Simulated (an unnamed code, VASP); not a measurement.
## One calculation of Ru, two programs

```
CELL_PARAMETERS angstrom
2.67402 0.00000 0.00000
-1.33701 2.31577 0.00000
0.00000 0.00000 4.22626
ATOMIC_POSITIONS crystal
Ru 0.33333 0.66667 0.25000
Ru 0.66667 0.33333 0.75000
```

Alike in both runs: functional LDA; k mesh 18 × 18 × 10; occupations fermi-dirac, width 0.05 eV; no spin polarisation.

The unnamed code relaxed the structure, and its values are those at the end. VASP's run is a single point on that final structure, the one shown.

```csv
,VASP,unnamed code
version,VASP 6.6.1,unnamed code
potentials or method,"VASP PAW LDA potentials, release 64 (Ru_sv)","PAW with the unnamed code's default frozen-core files, scalar-relativistic"
plane-wave cutoff (eV),560,420
valence electrons in the cell,32,32
```

```tsv
	VASP	unnamed code	unnamed code less VASP
pressure (GPa)	0.6	0.0	-0.55
```

LDA's correlation is that of Perdew and Zunger in VASP and of Perdew and Wang (1992) in the unnamed code.

Run times:

|  | unnamed code | VASP |
| --- | --- | --- |
| wall time | 22 s | not given |
| run on | 1 thread | 1 core |
| processor | Intel Xeon Platinum 8488C (Sapphire Rapids) | Intel Xeon Platinum 8488C (Sapphire Rapids) |
| launch command | `dft run input.yaml --threads 1 --pin off --max-ram 2048MiB --backend cpu --events-out ev --progress --plain --runs-dir out` | `mpirun -np 1 vasp_std > vasp.out` |

Each time is that of a single run on a shared host, so it is rough. The unnamed code's time covers its whole relaxation, of 6 steps. The unnamed code was a development build. These times show the scale of the cost.
